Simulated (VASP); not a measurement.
A run of VASP 6.6.1 is set up as follows.

File INCAR:

```
ALGO = Normal
EDIFF = 1E-6
ENCUT = 410
GGA = PE
GGA_COMPAT = F
ISIF = 2
ISMEAR = 0
LASPH = T
LCHARG = T
LELF = T
LREAL = F
LVHAR = T
LWAVE = F
NBANDS = 81
NELM = 120
PREC = Accurate
SIGMA = 0.03
```

File KPOINTS:

```
k-points
0
Gamma
  9 9 2
```

Contents of POSCAR:

```
Ge
1.0
    4.0740339112      0.0000000000      0.0000000000
   -2.0370170063      3.5282168428      0.0000000000
    0.0000000000      0.0000000000     16.6321762553
Ge
10
Direct
    0.0000000000      0.0000000000      0.0000000000
    0.0000000000      0.0000000000      0.1499999695
    0.3333330000      0.6666670000      0.2000000000
    0.3333330000      0.6666670000      0.3499999695
    0.6666670000      0.3333330000      0.3999999390
    0.6666670000      0.3333330000      0.5499999085
    0.0000000000      0.0000000000      0.5999999390
    0.0000000000      0.0000000000      0.7499999085
    0.3333330000      0.6666670000      0.7999998780
    0.3333330000      0.6666670000      0.9499998475
```

Potentials or basis: VASP PAW PBE potentials, release 64 (Ge_d).

Launch:

```sh
$ cat potpaw_PBE.64/Ge_d/POTCAR > POTCAR
$ mpirun -np 1 vasp_std > vasp.out
```

Question: Predict the pressure.

Answer: -0.4 GPa.

Question: Estimate the largest force.

Answer: 0.100 eV/Å.

Stress tensor (GPa, compression positive):
```
-0.55  0.00  0.00
 0.00 -0.55  0.00
 0.00  0.00 -0.15
```

Timing: the PBE single point behind this (10 atoms in its input) took 11 min on one MPI rank of virtual AMD Turin. The host was shared with other jobs, which can slow a run.
